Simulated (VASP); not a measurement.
Wanted: the native input for a VASP 6.6.1 run.

```yaml
Task: single point
Functional: PBEsol
Dispersion: D3(BJ)
Potentials_or_basis: VASP PAW PBE potentials, release 64 (Al)
Cutoff: 520 eV
k_mesh: 24 × 24 × 12
Occupations: gaussian, width 0.1 eV
Spin: no spin polarisation
Dipole_correction: no
Further_INCAR_settings: ALGO = Fast; EDIFF = 1e-07; NBANDS = 10
```

The structure of Al lies in POSCAR:

```
Al
1.0
    2.7902592122      0.0000000000      0.0000000000
   -1.3951296061      2.4164353609      0.0000000000
    0.1859167031      0.0000000000      4.6479175776
Al
2
Direct
    0.6658948690      0.3317897382      0.7500000000
    0.3341051309      0.6682102618      0.2500000000
```

This cell differs from its parent crystal: shear of c along a, cell held: +4.0 %, then relaxed in part.

The input as run:

INCAR

```
  PREC = Accurate
  ENCUT = 520
  EDIFF = 1E-7
  ISMEAR = 0
  SIGMA = 0.1
  LREAL = False
  LASPH = True
  NELM = 100
  ALGO = Fast
  ISIF = 2
  LWAVE = False
  LCHARG = False
  GGA = PS
  IVDW = 12
  NBANDS = 10
```

KPOINTS

```
Automatic mesh
0
Gamma
  24 24 12
```

Potentials or basis: VASP PAW PBE potentials, release 64 (Al).

Command:

```bash
$ cat potpaw_PBE.64/Al/POTCAR > POTCAR
$ mpirun -np 1 vasp_std > vasp.out
```

It gave:

The pressure is 0.2 GPa and the largest force is 0.004 eV/Å. The band gap on the k mesh is zero (bands 3 and 4 overlap by 7.20 eV) and the dispersion energy per atom is -0.335 eV.

Caveat: the cell differs from its parent crystal (shear of c along a, cell held: +4.0 %, then relaxed in part); the PAW data sets were made with another functional, which shifts forces and pressure a little.

Wall time 7.9 min on 1 thread of AMD EPYC 9R14 (Zen 4) (shared host), peak memory 0.5 GiB.
